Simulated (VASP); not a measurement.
Here is a VASP 6.6.1 calculation.

File POSCAR:

```
HfC
1.0
    0.0237319300      2.4796404700      2.4283463600
    2.4480624400      0.0297090500      2.4223682300
    2.4831336500      2.5087345600     -0.0053621600
C Hf
1 1
Direct
    0.8708030000      0.9530310000      0.0340390000
    0.5699680000      0.4028590000      0.4852130000
```

File INCAR.step1:

```
SYSTEM = HfC
PREC = Accurate ; ENCUT = 660
ISMEAR = 1 ; SIGMA = 0.0441
LREAL = .FALSE. ; LASPH = .TRUE.
NELM = 120 ; NBANDS = 14
GGA = PE ; ALGO = Normal
EDIFF = 1E-5 ; LWAVE = .TRUE.
LCHARG = .FALSE. ; GGA_COMPAT = .FALSE.
```

File INCAR.step2:

```
SYSTEM = HfC
PREC = Accurate ; ENCUT = 660
EDIFF = 1E-6 ; ISMEAR = 1
SIGMA = 0.0441 ; LREAL = .FALSE.
LASPH = .TRUE. ; NELM = 120
ALGO = Normal ; ISIF = 2
LWAVE = .FALSE. ; LCHARG = .TRUE.
METAGGA = R2SCAN ; LMIXTAU = .TRUE.
LELF = .TRUE. ; LVHAR = .TRUE.
NBANDS = 14 ; ISTART = 1
GGA_COMPAT = .FALSE.
```

KPOINTS

```
Automatic mesh
0
Gamma
  6 6 6
  0.5 0 0.5
```

Potentials or basis: VASP PAW PBE potentials, release 64 (C, Hf_pv).

Command:

```console
$ cat potpaw_PBE.64/C/POTCAR potpaw_PBE.64/Hf_pv/POTCAR > POTCAR
$ cp INCAR.step1 INCAR
$ mpirun -np 1 vasp_std > vasp.out
$ cp INCAR.step2 INCAR
$ mpirun -np 1 vasp_std > vasp.out
```

Q: Estimate the pressure.

A: -13.7 GPa.

Q: What does it give for the band gap on the k mesh?

A: 1.63 eV (least direct gap 1.70 eV).

Q: What does it give for the largest force?

A: 2.195 eV/Å.

Stress tensor (GPa, compression positive):
```
-21.06  -2.36   2.26
 -2.36 -12.81  -2.09
  2.26  -2.09  -7.35
```

Caveat: the stress differs along the axes, from -21 to -7 GPa; the PAW data sets were made with another functional, which shifts forces and pressure a little; spin-orbit coupling is left out, which moves the levels of the heavy elements; a shifted mesh leaves out Γ, where band edges can lie. A k mesh can miss the band edges.

Run time: the r2SCAN single point behind this (2 atoms in its input) took 4.7 min (wall time) on one MPI rank of Intel Xeon 8481C. The host was shared, so the time is rough.
